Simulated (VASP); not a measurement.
# Ag2HgGeSe4 (P1) in VASP: relaxation of cell and atoms with PBEsol

Aim: the relaxation of cell and atoms of Ag2HgGeSe4 with PBEsol.

Program: VASP 6.6.1. These are calculated values, not measurements. Logs are shortened: lines on timing, memory, paths and dates and some standing lists are left out, and cuts for length are marked.

**1. The cell of the first run**

The typed cell holds 8 atoms: a = 7.315 Å, b = 7.348 Å, c = 7.296 Å, α = 131.56°, β = 131.73°, γ = 70.08°.

**2. Relaxation of cell and atoms, PBEsol**

Contents of INCAR:

```
SYSTEM = Ag2HgGeSe4
PREC = Accurate
ENCUT = 600
EDIFF = 1E-6
ISMEAR = -1
SIGMA = 0.05
LREAL = .FALSE.
LASPH = .TRUE.
NELM = 80
ALGO = Normal
ISIF = 3
LWAVE = .FALSE.
LCHARG = .FALSE.
GGA = PS
IBRION = 2
NSW = 100
EDIFFG = -0.01
KPAR = 2
```

Contents of KPOINTS:

```
regular mesh
0
G
  4 4 4
  0 0 0
```

Contents of POSCAR:

```
Ag2HgGeSe4
1.0
   -2.9347861299      2.9985691834      5.9924848477
    3.0349646872     -2.9379758593      6.0122024679
    2.9720974224      2.9752871519     -5.9623029831
Ag Hg Ge Se
2 1 1 4
Direct
    0.7579167829      0.2623858795      0.5100138764
    0.2455449537      0.7346122945      0.4776172705
   -0.0014579186     -0.0104141802      0.0067645604
    0.4976449689      0.4807820654     -0.0154174440
    0.8444251104      0.8551969243      0.4450409054
    0.1469608418      0.6241833290      0.0066117550
    0.6053524546      0.1550713168      0.0080874451
    0.3934915611      0.3991476879      0.5526994850
```

Potentials or basis: VASP PAW PBE potentials, release 64 (Ag, Hg, Ge_d, Se).

Command:

```sh
cat potpaw_PBE.64/Ag/POTCAR potpaw_PBE.64/Hg/POTCAR potpaw_PBE.64/Ge_d/POTCAR potpaw_PBE.64/Se/POTCAR > POTCAR
mpirun -np 2 vasp_std > vasp.out
```

OUTCAR:

```text
SYSTEM = Ag2HgGeSe4
   PREC = Accurate
   ENCUT = 600
   EDIFF = 1E-6
   ISMEAR = -1
   LREAL = .FALSE.
   LASPH = .TRUE.
   NELM = 80
   ISIF = 3
   GGA = PS
   IBRION = 2
   NSW = 100
   EDIFFG = -0.01

 ion  position               nearest neighbor table
   1  0.758  0.262  0.510-   7 2.57   5 2.61   6 2.63   8 2.66
   2  0.246  0.735  0.478-   6 2.53   8 2.59   5 2.65   7 2.75
   3  0.999  0.990  0.007-   6 2.53   7 2.72   8 2.82   5 2.88
   4  0.498  0.481  0.985-   7 2.34   8 2.34   6 2.49   5 2.54
   5  0.844  0.855  0.445-   4 2.54   1 2.61   2 2.65   3 2.88
   6  0.147  0.624  0.007-   4 2.49   2 2.53   3 2.53   1 2.63
   7  0.605  0.155  0.008-   4 2.34   1 2.57   3 2.72   2 2.75
   8  0.393  0.399  0.553-   4 2.34   2 2.59   1 2.66   3 2.82

  LATTYP: Found a triclinic cell.
 ALAT       =     7.4273722393
 B/A-ratio  =     1.5215838186
 C/A-ratio  =     0.9823413696
 COS(alpha) =     0.0019152848
 COS(beta)  =     0.3296225221
 COS(gamma) =     0.8768076172

  Lattice vectors:

 A1 = (   3.0722759797,   3.0358804760,   6.0423843325)
 A2 = (   3.1095872722,   9.0097368113,   6.0725661971)
 A3 = (  -2.9720974224,  -2.9752871519,   5.9623029831)

Analysis of symmetry for initial positions (statically):
=====================================================================
 Subroutine PRICEL returns:
 Original cell was already a primitive cell.

 Routine SETGRP: Setting up the symmetry group for a
 triclinic supercell.

 Subroutine GETGRP returns: Found  1 space group operations
 (whereof  1 operations were pure point group operations)
 out of a pool of  2 trial point group operations.

The static configuration has the point symmetry C_1 .

Analysis of symmetry for dynamics (positions and initial velocities):
=====================================================================
 Subroutine PRICEL returns:
 Original cell was already a primitive cell.

 Routine SETGRP: Setting up the symmetry group for a
 triclinic supercell.

 Subroutine GETGRP returns: Found  1 space group operations
 (whereof  1 operations were pure point group operations)
 out of a pool of  2 trial point group operations.

The dynamic configuration has the point symmetry C_1 .

 Subroutine INISYM returns: Found  1 space group operations
 (whereof  1 operations are pure point group operations),
 and found     1 'primitive' translations

----------------------------------------------------------------------------------------

                                     Primitive cell

  volume of cell :     215.3674

  direct lattice vectors                    reciprocal lattice vectors
    -2.934786130  2.998569183  5.992484848    -0.001722297  0.166990138  0.082472290
     3.034964687 -2.937975859  6.012202468     0.165799200 -0.001449452  0.081924525
     2.972097422  2.975287152 -5.962302983     0.165455785  0.166373879 -0.002220488

  length of vectors
     7.315344245  7.347740559  7.296215018     0.186253459  0.184940810  0.234650410

  position of ions in fractional coordinates (direct lattice)
     0.757916783  0.262385880  0.510013876
     0.245544954  0.734612295  0.477617270
     0.998542081  0.989585820  0.006764560
     0.497644969  0.480782065  0.984582556
     0.844425110  0.855196924  0.445040905
     0.146960842  0.624183329  0.006611755
     0.605352455  0.155071317  0.008087445
     0.393491561  0.399147688  0.552699485

  ion indices of the primitive-cell ions
   primitive index   ion index
                 1           1
                 2           2
                 3           3
                 4           4
                 5           5
                 6           6
                 7           7
                 8           8

----------------------------------------------------------------------------------------

 KPOINTS: regular mesh

Automatic generation of k-mesh.
 Grid dimensions read from file:
 generate k-points for:    4    4    4

 Generating k-lattice:

  Cartesian coordinates                     Fractional coordinates (reciprocal lattice)
    -0.000430574  0.041747534  0.020618072     0.250000000  0.000000000  0.000000000
     0.041449800 -0.000362363  0.020481131     0.000000000  0.250000000 -0.000000000
     0.041363946  0.041593470 -0.000555122    -0.000000000  0.000000000  0.250000000

  Length of vectors
     0.046563365  0.046235203  0.058662602

  Shift w.r.t. Gamma in fractional coordinates (k-lattice)
     0.000000000  0.000000000  0.000000000

 Subroutine IBZKPT returns following result:
 ===========================================

 Found     36 irreducible k-points:

 Following reciprocal coordinates:
            Coordinates               Weight
  0.000000  0.000000  0.000000      1.000000
  0.250000 -0.000000  0.000000      2.000000
  0.500000 -0.000000  0.000000      1.000000
 -0.000000  0.250000  0.000000      2.000000
  0.250000  0.250000 -0.000000      2.000000
  0.500000  0.250000 -0.000000      2.000000
[... 16 lines left out ...]
  0.000000 -0.250000  0.250000      2.000000
  0.250000 -0.250000  0.250000      2.000000
 [... further k-points ...]
   k-points           NKPTS =     36   k-points in BZ     NKDIM =     36   number of bands    NBANDS=     43
   number of dos      NEDOS =    301   number of ions     NIONS =      8
   total plane-waves  NPLWV = 216000
   dimension x,y,z NGX =    60 NGY =   60 NGZ =   60
   dimension x,y,z NGXF=   120 NGYF=  120 NGZF=  120
   ions per type =               2   1   1   4
   NGX,Y,Z   is equivalent  to a cutoff of  13.64, 13.58, 13.67 a.u.
   NGXF,Y,Z  is equivalent  to a cutoff of  27.27, 27.15, 27.34 a.u.
 SYSTEM =  Ag2HgGeSe4
   PREC   = accura    normal or accurate (medium, high low for compatibility)
   ISTART =      0    job   : 0-new  1-cont  2-samecut
   ICHARG =      2    charge: 1-file 2-atom 10-const
   ISPIN  =      1    spin polarized calculation?
   LNONCOLLINEAR =      F non collinear calculations
   LSORBIT =      F    spin-orbit coupling
   LASPH  =      T    aspherical Exc in radial PAW
   ENCUT  =  600.0 eV  44.10 Ry    6.64 a.u.  14.61 14.68 14.57*2*pi/ulx,y,z
   NELM   =     80;   NELMIN=  2; NELMDL= -5     # of ELM steps
   EDIFF  = 0.1E-05   stopping-criterion for ELM
   LREAL  =      F    real-space projection
   EDIFFG = -.1E-01   stopping-criterion for IOM
   NSW    =    100    number of steps for IOM
   IBRION =      2    ionic relax: 0-MD 1-quasi-New 2-CG
   NFREE  =      1    steps in history (QN), initial steepest desc. (CG)
   ISIF   =      3    stress and relaxation
   ISYM   =      2    0-nonsym 1-usesym 2-fastsym
   POTIM  = 0.5000    time-step for ionic-motion
   TEBEG  =    0.0;   TEEND  =   0.0 temperature during run
   PSTRESS=    0.0 pullay stress
   NELECT =      72.0000    total number of electrons
   NUPDOWN=      -1.0000    fix difference up-down
   EMIN   =  10.00;   EMAX   =-10.00  energy-range for DOS
   EFERMI =   0.00;   METHOD = LEGACY
   ISMEAR =    -1;   SIGMA  =   0.05  broadening in eV -4-tet -1-fermi 0-gaus
   EFERMI_NEDOS =   21; number of points for ismear=-14 and -15
   IALGO  =     38    algorithm
   IMIX   =      4    mixing-type and parameters
     AMIX     =   0.40;   BMIX     =  1.00
     AMIX_MAG =   1.60;   BMIX_MAG =  1.00
  volume/ion in A,a.u.               =      26.92       181.67
  Fermi-wavevector in a.u.,A,eV,Ry     =   1.136211  2.147128 17.564789  1.290976
  Thomas-Fermi vector in A             =   2.272916
   LORBIT       =      0    0 simple, 1 ext, 2 COOP (PROOUT), +10 PAW based schemes
   GGA     = PS    functional components
   LHFCALC =     F    Hartree Fock is set to
   AEXX    =    0.0000 exact exchange contribution
   IVDW    =     0    specifies the selected vdW correction
   LEPSILON=     F    determine dielectric tensor
   LRPA    =     F    only Hartree local field effects (RPA)
 conjugate gradient relaxation of ions
 non-spin polarized calculation
  energy-cutoff  :      600.00
  volume of cell :      215.37
 maximum number of plane-waves:      7218
 NGX is ok and might be reduce to    60

--------------------------------------- Ionic step        1  -------------------------------------------

 number of electron      72.0000000 magnetization

 Free energy of the ion-electron system (eV)
  ---------------------------------------------------
  ext. energy  EPLUGINS =         0.00000000
  ---------------------------------------------------
  free energy    TOTEN  =       -28.56598220 eV

  energy without entropy =      -28.56093865  energy(sigma->0) =      -28.56346043

------------------------ aborting loop because EDIFF is reached ----------------------------------------

  FORCE on cell =-STRESS in cart. coord.  units (eV):
  Direction    XX          YY          ZZ          XY          YZ          ZX
  --------------------------------------------------------------------------------------
  -------------------------------------------------------------------------------------
  Total       -2.0055109     -1.6429792     -1.8468122     -0.9736057     -2.5664204     -0.3031751
  in kB      -14.9195477    -12.2225750    -13.7389444     -7.2429209    -19.0923078     -2.2554033
  external PRESSURE =     -13.6270224 kB  Pullay stress =       0.0000000 kB
[... 107 lines left out ...]
  FREE ENERGIE OF THE ION-ELECTRON SYSTEM (eV)
  ---------------------------------------------------
  free  energy   TOTEN  =       -28.8193697744 eV

  energy  without entropy=      -28.8153742798  energy(sigma->0) =      -28.81737203

[... ionic steps 4 to 24 ...]

--------------------------------------- Ionic step       25  -------------------------------------------

 number of electron      72.0000001 magnetization

------------------------ aborting loop because EDIFF is reached ----------------------------------------

  FORCE on cell =-STRESS in cart. coord.  units (eV):
  Direction    XX          YY          ZZ          XY          YZ          ZX
  --------------------------------------------------------------------------------------
  -------------------------------------------------------------------------------------
  Total       -0.0089802     -0.0088616     -0.0026325     -0.0076519      0.0066442     -0.0133625
  in kB       -0.0694202     -0.0685033     -0.0203501     -0.0591525      0.0513625     -0.1032972
  external PRESSURE =      -0.0527579 kB  Pullay stress =       0.0000000 kB
[... 69 lines left out ...]
  energy  without entropy=      -28.8817692708  energy(sigma->0) =      -28.88378994

--------------------------------------- Ionic step       27  -------------------------------------------

 number of electron      72.0000001 magnetization

 Free energy of the ion-electron system (eV)
  ---------------------------------------------------
  ext. energy  EPLUGINS =         0.00000000
  ---------------------------------------------------
  free energy    TOTEN  =       -28.88582697 eV

  energy without entropy =      -28.88178838  energy(sigma->0) =      -28.88380767

 E-fermi :   2.9759     XC(G=0):  -9.4573

 val. band max:        2.9624804519   @ k =   0.0000   0.0000   0.0000
 cond. band min:       3.1753697337   @ k =   0.5000   0.5000  -0.0000
 fundamental gap:      0.2128892818
 Fermi energy:         2.9758961130

 k-point     1 :       0.0000    0.0000    0.0000
  band No.  band energies     occupation
      1     -22.2635      2.00000
      2     -22.2632      2.00000
      3     -22.2550      2.00000
      4     -22.2336      2.00000
      5     -22.2263      2.00000
      6     -11.1638      2.00000
[... 1093 lines left out ...]
     42       7.6993      0.00000
     43       7.7820      0.00000

 [... further k-points ...]
[... 5 lines left out ...]
  --------------------------------------------------------------------------------------
  -------------------------------------------------------------------------------------
  Total        0.0042679      0.0008105      0.0042901      0.0000745     -0.0055865     -0.0043700
  in kB        0.0330013      0.0062674      0.0331731      0.0005757     -0.0431970     -0.0337909
  external PRESSURE =       0.0241473 kB  Pullay stress =       0.0000000 kB
[... 23 lines left out ...]
  FREE ENERGIE OF THE ION-ELECTRON SYSTEM (eV)
  ---------------------------------------------------
  free  energy   TOTEN  =       -28.8858269695 eV

  energy  without entropy=      -28.8817883767  energy(sigma->0) =      -28.88380767

 reached required accuracy - stopping structural energy minimisation
```

Wall time 61 min (2 MPI ranks of AMD EPYC 7R13 (Zen 3), shared host); peak memory 0.83 GiB.

What came out:

```yaml
Free_energy: -28.8858 eV
Relaxed_volume: 25.90 Å³/atom
Relaxed_cell: a = 7.262 Å, b = 7.263 Å, c = 7.261 Å, α = 132.05°, β = 131.98°, γ = 70.21°
Space_group_after_relaxing_to_0.1_Å: I-42m (No. 121)
Energy_gained_by_relaxing: 40.0 meV/atom
Ionic_steps: 27
Pressure_after_relaxing: 0.0 GPa
Largest_force_after_relaxing: 0.009 eV/Å
Band_gap_on_the_k_mesh: 0.01 eV
```

Forces on the atoms (eV/Å):
```
Ag  -0.001  0.000 -0.002
Ag  -0.001  0.001  0.005
Hg   0.002  0.004  0.004
Ge  -0.001 -0.001 -0.002
Se   0.001 -0.002  0.001
Se  -0.003  0.003 -0.008
Se   0.001 -0.001  0.000
Se   0.002 -0.003  0.002
```

Step by step:
| step | energy change (eV) | largest force (eV/Å) | pressure (GPa) | volume (Å³) |
| --- | --- | --- | --- | --- |
| 1 | 0.0000 | 1.4410 | -1.36 | 215.37 |
| 2 | -0.2497 | 0.4409 | -0.14 | 208.25 |
| 3 | -0.2534 | 0.4359 | 0.13 | 207.28 |
| 4 | -0.2905 | 0.2903 | 0.08 | 207.13 |
| 5 | -0.3065 | 0.2142 | 0.08 | 206.93 |
| 6 | -0.3132 | 0.1108 | -0.05 | 207.39 |
| 7 | -0.3132 | 0.1082 | -0.05 | 207.36 |
| 8 | -0.3159 | 0.0688 | 0.01 | 207.14 |
| 9 | -0.3171 | 0.0681 | 0.10 | 206.86 |
| 10 | -0.3184 | 0.0562 | -0.07 | 207.46 |
| 11 | -0.3184 | 0.0497 | -0.04 | 207.40 |
| 12 | -0.3189 | 0.0266 | -0.01 | 207.23 |
| 13 | -0.3190 | 0.0256 | 0.04 | 207.13 |
| 14 | -0.3192 | 0.0272 | -0.05 | 207.39 |
| 15 | -0.3192 | 0.0283 | -0.06 | 207.41 |
| 16 | -0.3194 | 0.0249 | 0.01 | 207.27 |
| 17 | -0.3195 | 0.0248 | 0.01 | 207.21 |
| 18 | -0.3195 | 0.0272 | 0.06 | 207.07 |
| 19 | -0.3195 | 0.0256 | 0.00 | 207.15 |
| 20 | -0.3196 | 0.0196 | 0.03 | 207.11 |
| 21 | -0.3197 | 0.0279 | 0.03 | 207.10 |
| 22 | -0.3198 | 0.0189 | -0.01 | 207.27 |
| 23 | -0.3198 | 0.0146 | -0.05 | 207.36 |
| 24 | -0.3198 | 0.0152 | 0.01 | 207.25 |
| 25 | -0.3198 | 0.0147 | -0.01 | 207.26 |
| 26 | -0.3198 | 0.0151 | -0.01 | 207.25 |
| 27 | -0.3198 | 0.0090 | 0.00 | 207.20 |

Final structure:
```
CELL_PARAMETERS angstrom
-2.95049 2.95534 5.94175
2.95142 -2.95512 5.94150
2.95011 2.95380 -5.94131
ATOMIC_POSITIONS crystal
Ag 0.75144 0.25156 0.50099
Ag 0.24883 0.74784 0.49893
Hg 0.99605 0.00052 0.99711
Ge 0.49840 0.50042 0.99865
Se 0.85011 0.85147 0.45613
Se 0.14832 0.60871 0.00104
Se 0.60363 0.14877 0.99828
Se 0.39310 0.39167 0.54030
```

Levels at points of the mesh, in eV from the valence-band top:
| k point | band 32 | band 33 | band 34 | band 35 | band 36 | band 37 | band 38 | band 39 | band 40 | band 41 |
| --- | --- | --- | --- | --- | --- | --- | --- | --- | --- | --- |
| (0.00, 0.00, 0.00) | -2.23 | -2.20 | -0.48 | -0.18 | 0.00 | 0.01 | 2.12 | 2.37 | 3.23 | 3.73 |
| (0.50, 0.00, 0.00) | -1.84 | -1.39 | -1.26 | -0.97 | -0.75 | 1.64 | 2.42 | 2.99 | 3.31 | 4.31 |
| (0.00, 0.50, 0.00) | -1.81 | -1.41 | -1.26 | -0.96 | -0.76 | 1.65 | 2.41 | 2.98 | 3.33 | 4.26 |
| (0.50, 0.50, 0.00) | -1.44 | -1.39 | -0.55 | -0.53 | -0.19 | 0.22 | 1.32 | 2.39 | 4.20 | 4.48 |
| (0.00, 0.00, 0.50) | -1.43 | -1.39 | -0.55 | -0.53 | -0.19 | 0.23 | 1.32 | 2.39 | 4.20 | 4.48 |
| (0.50, 0.00, 0.50) | -1.81 | -1.38 | -1.26 | -0.96 | -0.76 | 1.65 | 2.42 | 2.98 | 3.32 | 4.28 |
| (0.00, 0.50, 0.50) | -1.84 | -1.39 | -1.26 | -0.97 | -0.75 | 1.64 | 2.42 | 2.99 | 3.31 | 4.31 |
| (0.50, 0.50, 0.50) | -1.70 | -1.68 | -1.63 | -0.86 | -0.84 | 1.45 | 1.90 | 2.26 | 2.50 | 2.50 |

Caveat: the smearing spreads over this small gap; the PAW data sets were made with another functional, which shifts forces and pressure a little; spin-orbit coupling is left out, which moves the levels of the heavy elements. A k mesh can miss the band edges.

The gap in the log of VASP goes by the Fermi energy; the results here count the filled bands.